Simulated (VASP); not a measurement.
Here is a VASP 6.6.1 calculation.

Contents of INCAR:

```
  ALGO = Normal
  DIPOL = 0.5 0.5 0.323
  EDIFF = 1E-6
  ENCUT = 520
  GGA = PE
  GGA_COMPAT = F
  IDIPOL = 3
  ISIF = 2
  ISMEAR = 0
  LASPH = T
  LCHARG = F
  LDIPOL = T
  LREAL = F
  LWAVE = F
  NBANDS = 15
  NELM = 120
  NELMDL = -8
  PREC = Accurate
  SIGMA = 0.01
```

Contents of KPOINTS:

```
k-points
0
Gamma
  9 9 1
```

The input POSCAR:

```
SiO2
1.0
    2.6720959543      0.0000000000      0.0000000000
   -1.3360479772      2.3141029778      0.0000000000
    0.0000000000      0.0000000000     27.8288401864
Si O
1 2
Direct
    0.0000000000      0.0000000000      0.3234055009
    0.3333333333      0.6666666667      0.3558377648
    0.6666666667      0.3333333333      0.2909732370
```

Potentials or basis: VASP PAW PBE potentials, release 64 (Si, O).

Command:

```console
$ cat potpaw_PBE.64/Si/POTCAR potpaw_PBE.64/O/POTCAR > POTCAR
$ mpirun -np 1 vasp_std > vasp.out
```

**Question.** What does it give for the largest force?

**Answer.** 0.592 eV/Å.

**Question.** What does it give for the band gap on the k mesh?

**Answer.** 6.98 eV (least direct gap 7.57 eV).

Forces on the atoms (eV/Å):
```
Si   0.000  0.000  0.000
O    0.000  0.000  0.592
O    0.000  0.000 -0.592
```

Cost: the PBE single point behind this (3 atoms in its input) took 49 s on one MPI rank of Intel Xeon 8481C. The host was shared, so the time is rough.
